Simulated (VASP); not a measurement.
Set up this calculation in VASP 6.6.1, as the native input.

| Item | Value |
| --- | --- |
| Task | single point |
| Functional | HSE06 |
| Potentials or basis | VASP PAW PBE potentials, release 64 (Sn_d, O, Zr_sv) |
| Cutoff | 520 eV |
| k mesh | 4 × 2 × 4 |
| Occupations | gaussian, width 0.01 eV |
| Spin | no spin polarisation |
| Dipole correction | no |
| Grid for exact exchange (PRECFOCK) | Fast |
| Further INCAR settings | ALGO = Normal; EDIFF = 1e-06; NBANDS = 63 |
| Share of exact exchange | 0.25 |
| Screening parameter | 0.2079 1/Å |

ZrSn3O8:

```
Sn O Zr
1.0
     3.51608    0.00000    0.00000
     0.00000    7.23594    0.00000
     0.00000    0.00000    5.39494
Sn O Zr
3 8 1
Direct
  0.50000 0.25118 0.49402
  0.00000 0.00000 0.01094
  0.50000 0.74882 0.49402
  0.50000 0.00000 0.32702
  0.00000 0.24750 0.18062
  0.00000 0.25708 0.67939
  0.50000 0.00000 0.82611
  0.50000 0.50000 0.31443
  0.00000 0.75250 0.18062
  0.00000 0.74292 0.67939
  0.50000 0.50000 0.81669
  0.00000 0.50000 0.99675
```

One way to write it, as run:

POSCAR

```
ZrSn3O8
1.0
    3.5160838474      0.0000000000      0.0000000000
    0.0000000000      7.2359368520      0.0000000000
    0.0000000000      0.0000000000      5.3949399212
Sn O Zr
3 8 1
Direct
    0.5000000000      0.2511811113      0.4940193453
    0.0000000000      0.0000000000      0.0109443839
    0.5000000000      0.7488188887      0.4940193453
    0.5000000000      0.0000000000      0.3270231909
    0.0000000000      0.2475027778      0.1806169951
    0.0000000000      0.2570819304      0.6793907272
    0.5000000000      0.0000000000      0.8261087954
    0.5000000000      0.5000000000      0.3144269019
    0.0000000000      0.7524972222      0.1806169951
    0.0000000000      0.7429180696      0.6793907272
    0.5000000000      0.5000000000      0.8166900993
    0.0000000000      0.5000000000     -0.0032475065
```

INCAR.step1

```
  ALGO = Normal
  EDIFF = 1E-5
  ENCUT = 520
  GGA = PE
  ISIF = 2
  ISMEAR = 0
  KPAR = 4
  LASPH = T
  LCHARG = F
  LREAL = F
  LWAVE = T
  NBANDS = 63
  NELM = 60
  PREC = Accurate
  SIGMA = 0.01
```

INCAR.step2

```
  ALGO = Normal
  EDIFF = 1E-6
  ENCUT = 520
  GGA = PE
  HFSCREEN = 0.2079
  ISIF = 2
  ISMEAR = 0
  ISTART = 1
  KPAR = 4
  LASPH = T
  LCHARG = F
  LHFCALC = T
  LREAL = F
  LWAVE = F
  NBANDS = 63
  NELM = 60
  PREC = Accurate
  PRECFOCK = Fast
  SIGMA = 0.01
```

KPOINTS

```
k-points
0
Gamma
  4 2 4
```

Potentials or basis: VASP PAW PBE potentials, release 64 (Sn_d, O, Zr_sv).

Command:

```console
$ cat potpaw_PBE.64/Sn_d/POTCAR potpaw_PBE.64/O/POTCAR potpaw_PBE.64/Zr_sv/POTCAR > POTCAR
$ cp INCAR.step1 INCAR
$ mpirun -np 4 vasp_std > vasp.out
$ cp INCAR.step2 INCAR
$ mpirun -np 4 vasp_std > vasp.out
```

It gave:

```
Pressure               : -1.6 GPa
Largest force          : 0.117 eV/Å
Band gap on the k mesh : 3.27 eV (least direct gap 3.41 eV)
```

Caveat: the k points lie up to 0.45 Å⁻¹ apart; the PAW data sets were made with another functional, which shifts forces and pressure a little; spin-orbit coupling is left out, which moves the levels of the heavy elements.

It took 54 min on 4 MPI ranks on Intel(R) Xeon(R) Platinum 8488C (Sapphire Rapids), with other jobs on the host, peak memory 0.51 GiB a rank.
